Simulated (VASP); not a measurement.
Set up this calculation in VASP 6.6.1, as the native input.

```
Task                   : single point
Functional             : LDA
Potentials or basis    : VASP PAW LDA potentials, release 64 (Si)
Cutoff                 : 500 eV
k mesh                 : 10 × 10 × 6
Occupations            : methfessel-paxton, width 0.15 eV
Spin                   : no spin polarisation
Dipole correction      : no
Further INCAR settings : ALGO = Normal; EDIFF = 1e-06; NBANDS = 16
```

The structure of Si lies in POSCAR:

```
Si
1.0
    3.8313170000      0.0000000000      0.0000000000
   -1.9156590000      3.3180180000      0.0000000000
    0.0000000000      0.0000000000      6.4170569600
Si
4
Direct
    0.3333333333      0.6666666667      0.0630090000
    0.6666666667      0.3333333333      0.5630100000
    0.3333333333      0.6666666667      0.4369910000
    0.6666666667      0.3333333333      0.9369900000
```

This isn't the form of Si at room conditions, which is diamond.

The input as run:

INCAR

```
PREC     = Accurate       # precision mode
ENCUT    = 500            # plane-wave cutoff, eV
EDIFF    = 1E-6           # SCF threshold, eV
ISMEAR   = 1              # smearing method
SIGMA    = 0.15           # smearing width, eV
LREAL    = False          # projectors in reciprocal space
LASPH    = True           # aspherical terms in the spheres
NELM     = 120            # most SCF steps
ALGO     = Normal         # electronic algorithm
ISIF     = 2              # what is computed and relaxed
LWAVE    = False          # write WAVECAR
LCHARG   = True           # write CHGCAR
GGA      = CA             # functional
LELF     = True           # ELF
LVHAR    = True         
NBANDS   = 16             # bands
GGA_COMPAT= False
```

KPOINTS

```
Automatic mesh
0
Gamma
  10 10 6
```

Potentials or basis: VASP PAW LDA potentials, release 64 (Si).

Run with:

```sh
$ cat potpaw_LDA.64/Si/POTCAR > POTCAR
$ mpirun -np 1 vasp_std > vasp.out
```

Results of the run:

```json
{
  "Pressure": "-3.1 GPa",
  "Largest force": "0.098 eV/Å",
  "Band gap on the k mesh": "0.40 eV (least direct gap 1.03 eV)"
}
```

Caveat: the cell stands under tension.

Wall time 46 s on 1 thread of Intel Xeon 8481C, on a shared host, peak memory 0.18 GiB.
